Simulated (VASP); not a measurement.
Here is a VASP 6.6.1 calculation.

The input INCAR:

```
SYSTEM = Ir
PREC = Accurate
ENCUT = 500
EDIFF = 1E-7
ISMEAR = -1
SIGMA = 0.08
LREAL = .FALSE.
LASPH = .TRUE.
NELM = 120
ALGO = Normal
ISIF = 3
LWAVE = .FALSE.
LCHARG = .FALSE.
GGA = CA
IBRION = 2
NSW = 32
EDIFFG = -0.005
PSTRESS = 1300.0
GGA_COMPAT = .FALSE.
NELMIN = 4
```

File KPOINTS:

```
regular mesh
0
G
  19 19 19
  0 0 0
```

The input POSCAR:

```
Ir
1.0
   -1.4246442410      1.4246442410      1.4246442410
    1.4246442410     -1.4246442410      1.4246442410
    1.4246442410      1.4246442410     -1.4246442410
Ir
1
Direct
    0.0000000000      0.0000000000      0.0000000000
```

Potentials or basis: VASP PAW LDA potentials, release 64 (Ir).

The run is started by

```bash
$ cat potpaw_LDA.64/Ir/POTCAR > POTCAR
$ mpirun -np 1 vasp_std > vasp.out
```

(1) What does it give for the band gap on the k mesh?

(2) What does it give for the relaxed cell?

Results:

(1) zero (an odd number of electrons rules out a gap without spin polarisation).

(2) a = 2.473 Å, b = 2.473 Å, c = 2.473 Å, α = 109.47°, β = 109.47°, γ = 109.47°.

Caveat: spin-orbit coupling is left out, which moves the levels of the heavy elements.

The LDA cell relaxation behind this took 30 s of wall time on one MPI rank of Intel Xeon 8481C. The host was shared with other jobs, which can slow a run.
